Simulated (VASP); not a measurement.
# CuF3 (Pm-3m) in VASP: notebook

CuF3 is run at these levels: PBE+U, PBE+D3(BJ)+U; tasks: single point.

Program: VASP 6.6.1. These are calculated values, not measurements. Logs are shortened: lines on timing, memory, paths and dates and some standing lists are left out, and cuts for length are marked.

## 1. The cell of the first run

It takes space group Pm-3m (No. 221, cubic). Conventional cell: a = 3.719 Å, b = 3.719 Å, c = 3.719 Å, α = 90.00°, β = 90.00°, γ = 90.00°. Cu (site symmetry m-3m) has 6 F at 1.86 Å within 2.5 Å. F (site symmetry 4/mmm) has 2 Cu at 1.86 Å within 2.5 Å.

## 2. Single point, PBE+U, collinear spin

INCAR

```
SYSTEM = CuF3
ALGO = Normal
EDIFF = 1E-6
ENCUT = 600
GGA = PE
GGA_COMPAT = .False.
ISIF = 2
ISMEAR = -1
ISPIN = 2
LASPH = .True.
LCHARG = .True.
LDAU = .True.
LDAUJ = 0 0
LDAUL = 2 -1
LDAUPRINT = 1
LDAUTYPE = 2
LDAUU = 5.13 0
LELF = .True.
LMAXMIX = 4
LORBIT = 11
LREAL = .False.
LVHAR = .True.
LWAVE = .False.
MAGMOM = 0.74 0.1 0.1 0.1
NBANDS = 28
NELM = 200
PREC = Accurate
SIGMA = 0.0706
```

KPOINTS

```
k-points
0
Gamma
  5 5 5
  0 0 0
```

POSCAR

```
CuF3
1.0
    3.7193337700      0.0000000000      0.0000000000
    0.0000000000      3.7193337700      0.0000000000
    0.0000000000      0.0000000000      3.7193337700
Cu F
1 3
Direct
    0.0000000000      0.0000000000      0.0000000000
    0.5000000000      0.0000000000      0.0000000000
    0.0000000000      0.5000000000      0.0000000000
    0.0000000000      0.0000000000      0.5000000000
```

Potentials or basis: VASP PAW PBE potentials, release 64 (Cu, F).

Started as:

```console
> cat potpaw_PBE.64/Cu/POTCAR potpaw_PBE.64/F/POTCAR > POTCAR
> mpirun -np 1 vasp_std > vasp.out
```

OUTCAR:

```text
SYSTEM = CuF3
   EDIFF = 1E-6
   ENCUT = 600
   GGA = PE
   ISIF = 2
   ISMEAR = -1
   ISPIN = 2
   LASPH = .True.
   LORBIT = 11
   LREAL = .False.
   NELM = 200
   PREC = Accurate

 ion  position               nearest neighbor table
   1  0.000  0.000  0.000-   2 1.86   3 1.86   4 1.86   4 1.86   3 1.86   2 1.86
   2  0.500  0.000  0.000-   1 1.86   1 1.86
   3  0.000  0.500  0.000-   1 1.86   1 1.86
   4  0.000  0.000  0.500-   1 1.86   1 1.86

  LATTYP: Found a simple cubic cell.
 ALAT       =     3.7193337700

  Lattice vectors:

 A1 = (   3.7193337700,   0.0000000000,   0.0000000000)
 A2 = (   0.0000000000,   3.7193337700,   0.0000000000)
 A3 = (   0.0000000000,   0.0000000000,   3.7193337700)

Analysis of symmetry for initial positions (statically):
=====================================================================
 Subroutine PRICEL returns:
 Original cell was already a primitive cell.

 Routine SETGRP: Setting up the symmetry group for a
 simple cubic supercell.

 Subroutine GETGRP returns: Found 48 space group operations
 (whereof 48 operations were pure point group operations)
 out of a pool of 48 trial point group operations.

The static configuration has the point symmetry O_h .

Analysis of symmetry for dynamics (positions and initial velocities):
=====================================================================
 Subroutine PRICEL returns:
 Original cell was already a primitive cell.

 Routine SETGRP: Setting up the symmetry group for a
 simple cubic supercell.

 Subroutine GETGRP returns: Found 48 space group operations
 (whereof 48 operations were pure point group operations)
 out of a pool of 48 trial point group operations.

The dynamic configuration has the point symmetry O_h .

Analysis of structural, dynamic, and magnetic symmetry:
=====================================================================
 Subroutine PRICEL returns:
 Original cell was already a primitive cell.

 Routine SETGRP: Setting up the symmetry group for a
 simple cubic supercell.

 Subroutine GETGRP returns: Found 48 space group operations
 (whereof 48 operations were pure point group operations)
 out of a pool of 48 trial point group operations.

The overall configuration has the point symmetry O_h .

 Subroutine INISYM returns: Found 48 space group operations
 (whereof 48 operations are pure point group operations),
 and found     1 'primitive' translations

----------------------------------------------------------------------------------------

                                     Primitive cell

  volume of cell :      51.4512

  direct lattice vectors                    reciprocal lattice vectors
     3.719333770  0.000000000  0.000000000     0.268865356  0.000000000  0.000000000
     0.000000000  3.719333770  0.000000000     0.000000000  0.268865356  0.000000000
     0.000000000  0.000000000  3.719333770     0.000000000  0.000000000  0.268865356

  length of vectors
     3.719333770  3.719333770  3.719333770     0.268865356  0.268865356  0.268865356

  position of ions in fractional coordinates (direct lattice)
     0.000000000  0.000000000  0.000000000
     0.500000000  0.000000000  0.000000000
     0.000000000  0.500000000  0.000000000
     0.000000000  0.000000000  0.500000000

  ion indices of the primitive-cell ions
   primitive index   ion index
                 1           1
                 2           2
                 3           3
                 4           4

----------------------------------------------------------------------------------------

[... 68 lines left out ...]
   EFERMI =   0.00;   METHOD = LEGACY
   ISMEAR =    -1;   SIGMA  =   0.07  broadening in eV -4-tet -1-fermi 0-gaus
   EFERMI_NEDOS =   21; number of points for ismear=-14 and -15
   IALGO  =     38    algorithm
   IMIX   =      4    mixing-type and parameters
     AMIX     =   0.40;   BMIX     =  1.00
     AMIX_MAG =   1.60;   BMIX_MAG =  1.00
  volume/ion in A,a.u.               =      12.86        86.80
  Fermi-wavevector in a.u.,A,eV,Ry     =   1.397418  2.640737 26.569145  1.952777
  Thomas-Fermi vector in A             =   2.520676
   LORBIT       =     11    0 simple, 1 ext, 2 COOP (PROOUT), +10 PAW based schemes
 LDA+U is selected, type is set to LDAUTYPE =  2
   angular momentum for each species LDAUL =     2   -1
   U (eV)           for each species LDAUU =   5.1  0.0
   J (eV)           for each species LDAUJ =   0.0  0.0
   GGA     = PE    functional components
   LHFCALC =     F    Hartree Fock is set to
   AEXX    =    0.0000 exact exchange contribution
   IVDW    =     0    specifies the selected vdW correction
   LEPSILON=     F    determine dielectric tensor
   LRPA    =     F    only Hartree local field effects (RPA)
 spin polarized calculation
  energy-cutoff  :      600.00
  volume of cell :       51.45
 maximum number of plane-waves:      1743
 NGX is ok and might be reduce to    30

atom =   1  type =  1  l = 2

 onsite density matrix

spin component  1

  0.9899  0.0000  0.0000  0.0000  0.0000
  0.0000  0.9899 -0.0000 -0.0000  0.0000
  0.0000 -0.0000  0.9580 -0.0000  0.0000
  0.0000 -0.0000 -0.0000  0.9899  0.0000
  0.0000  0.0000  0.0000  0.0000  0.9580

spin component  2

  0.9894  0.0000 -0.0000 -0.0000 -0.0000
  0.0000  0.9894  0.0000 -0.0000 -0.0000
 -0.0000  0.0000  0.5666 -0.0000  0.0000
 -0.0000 -0.0000 -0.0000  0.9894 -0.0000
 -0.0000 -0.0000  0.0000 -0.0000  0.5666

 occupancies and eigenvectors

  o =  0.5666  v =  0.0000  0.0000  0.0000  0.0000  0.0000  0.0000 -0.0000  1.0000  0.0000  0.0020      0.0000  0.0000  0.0000  0.0000  0.0000  0.0000  0.0000  0.0000  0.0000  0.0000
  o =  0.5666  v =  0.0000  0.0000  0.0000  0.0000  0.0000  0.0000  0.0000  0.0020  0.0000 -1.0000      0.0000  0.0000  0.0000  0.0000  0.0000  0.0000  0.0000  0.0000  0.0000  0.0000
  o =  0.9580  v =  0.0000 -0.0000 -1.0000 -0.0000  0.0086  0.0000  0.0000  0.0000  0.0000  0.0000      0.0000  0.0000  0.0000  0.0000  0.0000  0.0000  0.0000  0.0000  0.0000  0.0000
  o =  0.9580  v =  0.0000 -0.0000 -0.0086 -0.0000 -1.0000  0.0000  0.0000  0.0000  0.0000  0.0000      0.0000  0.0000  0.0000  0.0000  0.0000  0.0000  0.0000  0.0000  0.0000  0.0000
  o =  0.9894  v =  0.0000  0.0000  0.0000  0.0000  0.0000  0.0000  1.0000  0.0000  0.0054  0.0000      0.0000  0.0000  0.0000  0.0000  0.0000  0.0000  0.0000  0.0000  0.0000  0.0000
  o =  0.9894  v =  0.0000  0.0000  0.0000  0.0000  0.0000  0.0000 -0.0054 -0.0000  1.0000  0.0000      0.0000  0.0000  0.0000  0.0000  0.0000  0.0000  0.0000  0.0000  0.0000  0.0000
  o =  0.9894  v =  0.0000  0.0000  0.0000  0.0000  0.0000  1.0000  0.0000  0.0000  0.0000  0.0000      0.0000  0.0000  0.0000  0.0000  0.0000  0.0000  0.0000  0.0000  0.0000  0.0000
  o =  0.9899  v =  0.0000  0.9826 -0.0000 -0.1859 -0.0000  0.0000  0.0000  0.0000  0.0000  0.0000      0.0000  0.0000  0.0000  0.0000  0.0000  0.0000  0.0000  0.0000  0.0000  0.0000
  o =  0.9899  v =  1.0000  0.0000  0.0000  0.0000  0.0000  0.0000  0.0000  0.0000  0.0000  0.0000      0.0000  0.0000  0.0000  0.0000  0.0000  0.0000  0.0000  0.0000  0.0000  0.0000
  o =  0.9899  v =  0.0000  0.1859 -0.0000  0.9826 -0.0000  0.0000  0.0000  0.0000  0.0000  0.0000      0.0000  0.0000  0.0000  0.0000  0.0000  0.0000  0.0000  0.0000  0.0000  0.0000

 number of electron      32.0000012 magnetization       1.1249627

 Free energy of the ion-electron system (eV)
  ---------------------------------------------------
  ext. energy  EPLUGINS =         0.00000000
  ---------------------------------------------------
  free energy    TOTEN  =       -12.37393133 eV

  energy without entropy =      -12.35453839  energy(sigma->0) =      -12.36423486

 E-fermi :  -2.3768     XC(G=0):  -9.0912

 val. band max:       -2.4180511114   @ k =   0.4000   0.4000   0.0000
 cond. band min:      -2.1244736740   @ k =   0.2000   0.0000   0.0000
 fundamental gap:      0.2935774374
 Fermi energy:        -2.3768263721

 spin component 1

 k-point     1 :       0.0000    0.0000    0.0000
  band No.  band energies     occupation
      1     -23.9499      1.00000
      2     -23.0151      1.00000
      3     -23.0151      1.00000
      4      -6.8558      1.00000
      5      -6.8558      1.00000
      6      -6.8558      1.00000
[... 299 lines left out ...]
     27      23.4268      0.00000
     28      23.4268      0.00000
 Fermi energy:        -2.3768263721

 spin component 2

 k-point     1 :       0.0000    0.0000    0.0000
  band No.  band energies     occupation
      1     -23.7570      1.00000
      2     -22.7152      1.00000
      3     -22.7152      1.00000
      4      -6.3605      1.00000
      5      -6.3605      1.00000
      6      -6.3603      1.00000
[... 299 lines left out ...]
     27      23.4794      0.00000
     28      23.4794      0.00000

------------------------ aborting loop because EDIFF is reached ----------------------------------------

  FORCE on cell =-STRESS in cart. coord.  units (eV):
  Direction    XX          YY          ZZ          XY          YZ          ZX
  --------------------------------------------------------------------------------------
  -------------------------------------------------------------------------------------
  Total        1.5967982      1.5967982      1.5967982     -0.0000000      0.0000000     -0.0000000
  in kB       49.7238979     49.7238979     49.7238979     -0.0000000      0.0000000     -0.0000000
  external PRESSURE =      49.7238979 kB  Pullay stress =       0.0000000 kB

 VOLUME and BASIS-vectors are now :
 -----------------------------------------------------------------------------
  energy-cutoff  :      600.00
  volume of cell :       51.45
      direct lattice vectors                 reciprocal lattice vectors
     3.719333770  0.000000000  0.000000000     0.268865356  0.000000000  0.000000000
     0.000000000  3.719333770  0.000000000     0.000000000  0.268865356  0.000000000
     0.000000000  0.000000000  3.719333770     0.000000000  0.000000000  0.268865356

 POSITION                                       TOTAL-FORCE (eV/Angst)
 -----------------------------------------------------------------------------------
      0.00000      0.00000      0.00000         0.000000      0.000000      0.000000
      1.85967      0.00000      0.00000         0.000000      0.000000      0.000000
      0.00000      1.85967      0.00000         0.000000      0.000000      0.000000
      0.00000      0.00000      1.85967         0.000000      0.000000      0.000000
 -----------------------------------------------------------------------------------
    total drift:                                0.000000      0.000000      0.000000

  FREE ENERGIE OF THE ION-ELECTRON SYSTEM (eV)
  ---------------------------------------------------
  free  energy   TOTEN  =       -12.3739313286 eV

  energy  without entropy=      -12.3545383929  energy(sigma->0) =      -12.36423486

 total charge

# of ion       s       p       d       tot
------------------------------------------
    1        0.354   0.499   8.965   9.818
    2        1.737   4.325   0.000   6.062
    3        1.737   4.325   0.000   6.062
    4        1.737   4.325   0.000   6.062
--------------------------------------------------
tot          5.563  13.474   8.965  28.003

 magnetization (x)

# of ion       s       p       d       tot
------------------------------------------
    1        0.008   0.019   0.785   0.813
    2        0.004   0.095   0.000   0.100
    3        0.004   0.095   0.000   0.100
    4        0.004   0.095   0.000   0.100
--------------------------------------------------
tot          0.021   0.305   0.785   1.111
```

Run time: 30 s. Hardware: 1 thread of Intel Xeon 8481C, shared host; peak memory 0.19 GiB.

What came out:

```yaml
Free_energy: -12.3739 eV
Pressure: 5.0 GPa
Net_moment: 1.12 μB per cell
Site_moments: Cu +0.81; F +0.10 μB
Valence_electrons_inside_the_program's_atomic_spheres: Cu 9.82; F 6.06
```

Eigenvalues of the final occupation matrices:
```csv
site,spin,trace,eigenvalues
site 1 d,1,4.89,0.96 0.96 0.99 0.99 0.99
site 1 d,2,4.10,0.57 0.57 0.99 0.99 0.99
```

Caveat: the cell stands under pressure; a cell with one magnetic atom can't hold antiferromagnetic order, which such compounds often take.

## 3. Single point, PBE+D3(BJ)+U, collinear spin

INCAR

```
PREC     = Accurate       # precision mode
ENCUT    = 600            # plane-wave cutoff, eV
EDIFF    = 1E-6           # SCF threshold, eV
ISMEAR   = -1             # smearing method
SIGMA    = 0.0706         # smearing width, eV
LREAL    = False          # projectors in reciprocal space
LASPH    = True           # aspherical terms in the spheres
NELM     = 200            # most SCF steps
ALGO     = Normal         # electronic algorithm
ISIF     = 2              # what is computed and relaxed
LWAVE    = False          # write WAVECAR
LCHARG   = False          # write CHGCAR
ISPIN    = 2              # spin polarisation
MAGMOM   = 0.74 0.1 0.1 0.1 # initial moments
LORBIT   = 11             # projections on sites
LMAXMIX  = 4              # l up to which the mixer works
LDAU     = True           # DFT+U
LDAUTYPE = 2            
LDAUL    = 2 -1           # shell
LDAUU    = 5.13 0         # U, eV
LDAUJ    = 0 0          
LDAUPRINT= 1            
GGA      = PE             # functional
IVDW     = 12             # dispersion correction
NBANDS   = 28             # bands
GGA_COMPAT= False
```

KPOINTS

```
Automatic mesh
0
Gamma
  5 5 5
```

POSCAR is that of step 2.

Potentials or basis: VASP PAW PBE potentials, release 64 (Cu, F).

Started as:

```console
> cat potpaw_PBE.64/Cu/POTCAR potpaw_PBE.64/F/POTCAR > POTCAR
> mpirun -np 1 vasp_std > vasp.out
```

Wall time 37 s (1 thread of Intel Xeon (Emerald Rapids), shared host); peak memory 0.21 GiB.

It converged, with:

| Quantity | Value |
| --- | --- |
| Free energy | -12.7585 eV |
| Pressure | 3.6 GPa |
| Net moment | 1.12 μB per cell |
| Site moments | Cu +0.81; F +0.10 μB |
| Valence electrons inside the program's atomic spheres | Cu 9.82; F 6.06 |
| Dispersion energy per atom | -0.096 eV |

Levels at points of the mesh, in eV from the Fermi level:
Spin up:
```tsv
k point	band 13	band 14	band 15	band 16	band 17	band 18	band 19	band 20	band 21	band 22
(0.00, 0.00, 0.00)	-1.03	-1.03	-1.00	-1.00	-1.00	7.63	12.43	17.71	17.71	18.29
```
Spin down:
| k point | band 13 | band 14 | band 15 | band 16 | band 17 | band 18 | band 19 | band 20 |
| --- | --- | --- | --- | --- | --- | --- | --- | --- |
| (0.00, 0.00, 0.00) | -0.85 | -0.85 | -0.85 | -0.80 | -0.80 | 7.73 | 12.57 | 17.74 |

Eigenvalues of the final occupation matrices:
| site | spin | trace | eigenvalues |
| --- | --- | --- | --- |
| site 1 d | 1 | 4.89 | 0.96 0.96 0.99 0.99 0.99 |
| site 1 d | 2 | 4.10 | 0.57 0.57 0.99 0.99 0.99 |

Caveat: the cell stands under pressure; a cell with one magnetic atom can't hold antiferromagnetic order, which such compounds often take.

## 4. Single point, PBE+U, collinear spin

INCAR

```
PREC = Accurate
ENCUT = 600
EDIFF = 1E-6
ISMEAR = -1
SIGMA = 0.0706
LREAL = False
LASPH = True
NELM = 200
ALGO = Normal
ISIF = 2
LWAVE = False
LCHARG = True
ISPIN = 2
MAGMOM = 0.66 0.1 0.1 0.1
LORBIT = 11
LMAXMIX = 4
LDAU = True
LDAUTYPE = 2
LDAUL = 2 -1
LDAUU = 3 0
LDAUJ = 0 0
LDAUPRINT = 1
GGA = PE
LELF = True
LVHAR = True
NBANDS = 28
GGA_COMPAT = False
```

KPOINTS is that of step 3.

POSCAR is that of step 3.

Started as:

```console
> cat potpaw_PBE.64/Cu/POTCAR potpaw_PBE.64/F/POTCAR > POTCAR
> mpirun -np 1 vasp_std > vasp.out
```

Run time: 43 s. Hardware: 1 thread of Intel Xeon 8481C, shared host; peak memory 0.19 GiB.

It converged, with:

```yaml
Free_energy: -13.0942 eV
Pressure: 5.6 GPa
Net_moment: 0.91 μB per cell
Site_moments: Cu +0.63; F +0.09 μB
Valence_electrons_inside_the_program's_atomic_spheres: Cu 9.80; F 6.06
```

Levels at points of the mesh, in eV from the Fermi level:
Spin up:
```
           k point  band 14  band 15  band 16  band 17  band 18  band 19  band 20  band 21
(0.00, 0.00, 0.00)    -1.31    -1.29    -1.29    -1.29     7.34    12.15    17.44    17.44
```
Spin down:
```tsv
k point	band 14	band 15	band 16	band 17	band 18	band 19
(0.00, 0.00, 0.00)	-1.19	-1.16	-1.16	-1.16	7.42	12.25
```

Eigenvalues of the final occupation matrices:
| site | spin | trace | eigenvalues |
| --- | --- | --- | --- |
| site 1 d | 1 | 4.79 | 0.91 0.91 0.99 0.99 0.99 |
| site 1 d | 2 | 4.18 | 0.61 0.61 0.99 0.99 0.99 |

Caveat: the cell stands under pressure; a cell with one magnetic atom can't hold antiferromagnetic order, which such compounds often take.

## 5. The runs side by side

| level | U | gap on the mesh (eV) | pressure (GPa) | moment (μB) |
| --- | --- | --- | --- | --- |
| PBE+U | Cu d U = 5.13 eV | none | 5.0 | 1.12 |
| PBE+D3(BJ)+U | Cu d U = 5.13 eV | none | 3.6 | 1.12 |
| PBE+U | Cu d U = 3.0 eV | none | 5.6 | 0.91 |

Alike in all rows: task single point; potentials or basis VASP PAW PBE potentials, release 64 (Cu, F); spin collinear; cell as given; k mesh 5 × 5 × 5; cutoff (eV) 600; smearing fermi-dirac 0.0706 eV.

The pressure there spans 3.6 GPa (PBE+D3(BJ)+U) to 5.6 GPa (PBE+U); a positive pressure means that this level wants a larger cell, a negative one a smaller.

Caveats: the cell stands under pressure; a cell with one magnetic atom can't hold antiferromagnetic order, which such compounds often take.

Total energies depend on the potentials used, so only differences within one code and one set of settings carry meaning.

The gap in the log of VASP goes by the Fermi energy; the results here count the filled bands.